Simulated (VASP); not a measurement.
Wanted: the native input for a VASP 6.6.1 run.

```yaml
Task: single point
Functional: PBE
Potentials_or_basis: VASP PAW PBE potentials, release 64 (Mg, N, Cl)
Cutoff: 520 eV
k_mesh: 9 × 9 × 9
Occupations: gaussian, width 0.05 eV
Spin: no spin polarisation
Dipole_correction: no
Further_INCAR_settings: ALGO = Normal; EDIFF = 1e-07; NBANDS = 16
```

The structure of Mg2NCl lies in POSCAR:

```
Mg2NCl
1.0
    1.7145983465      1.0521988150      6.0029770000
   -1.6067348857      0.8653738207      6.0029770000
   -0.1078634608     -1.9175726357      6.0029770000
Mg N Cl
2 1 1
Direct
    0.2228150000      0.2228150000      0.2228150000
    0.7771850000      0.7771850000      0.7771850000
    0.5000000000      0.5000000000      0.5000000000
    0.0000000000      0.0000000000      0.0000000000
```

This cell differs from its parent crystal: strain +0.1125 x Voigt [0, 0, 0, 0, 0, 1].

The input as run:

INCAR

```
ALGO = Normal
EDIFF = 1E-7
ENCUT = 520
GGA = PE
ISIF = 2
ISMEAR = 0
LASPH = T
LCHARG = F
LREAL = F
LWAVE = F
NBANDS = 16
NELM = 100
PREC = Accurate
SIGMA = 0.05
```

KPOINTS

```
k-points
0
Gamma
  9 9 9
```

Potentials or basis: VASP PAW PBE potentials, release 64 (Mg, N, Cl).

Run with:

```sh
$ cat potpaw_PBE.64/Mg/POTCAR potpaw_PBE.64/N/POTCAR potpaw_PBE.64/Cl/POTCAR > POTCAR
$ mpirun -np 1 vasp_std > vasp.out
```

Results of the run:

| Property | Result |
| --- | --- |
| Pressure | 0.6 GPa |
| Largest force | 0.109 eV/Å |
| Band gap on the k mesh | 1.80 eV |

Caveat: the cell differs from its parent crystal (strain +0.1125 x Voigt [0, 0, 0, 0, 0, 1]).

Run time: 7.1 min on 1 thread of Intel(R) Xeon(R) 6975P-C (Granite Rapids), on a shared host, peak memory 0.58 GiB.
